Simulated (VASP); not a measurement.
ZnAg, 2 atoms in the cell. Symmetry: P4/mmm, No. 123, tetragonal system. The conventional cell has a = 2.967 Å, b = 2.967 Å, c = 3.315 Å, α = 90.00°, β = 90.00°, γ = 90.00°. Zn (site symmetry 4/mmm) has 8 Ag at 2.67 Å and 6 Zn at 2.97 to 3.31 Å within 3.5 Å. Ag (site symmetry 4/mmm) has 8 Zn at 2.67 Å and 6 Ag at 2.97 to 3.31 Å within 3.5 Å. 

```yaml
Program: VASP 6.6.1
Task: single point
Functional: PBEsol
Potentials_or_basis: VASP PAW PBE potentials, release 64 (Zn, Ag)
Cutoff: 520 eV
k_mesh: 16 × 16 × 10
Occupations: gaussian, width 0.1 eV
Spin: no spin polarisation
Dipole_correction: no
Further_INCAR_settings: ALGO = Fast; EDIFF = 1e-06; NBANDS = 18
```

Potentials or basis: VASP PAW PBE potentials, release 64 (Zn, Ag).

Command:

```console
$ cat potpaw_PBE.64/Zn/POTCAR potpaw_PBE.64/Ag/POTCAR > POTCAR
$ mpirun -np 1 vasp_std > vasp.out
```

Hardware: 1 thread of Intel(R) Xeon(R) 6975P-C (Granite Rapids), with other jobs on the host.

Question: How long does it take, and how much memory?

Answer: Run time: 38 s on 1 thread of Intel(R) Xeon(R) 6975P-C (Granite Rapids), with other jobs on the host, peak memory 0.26 GiB. Counts: scf iterations 13, k points 270.
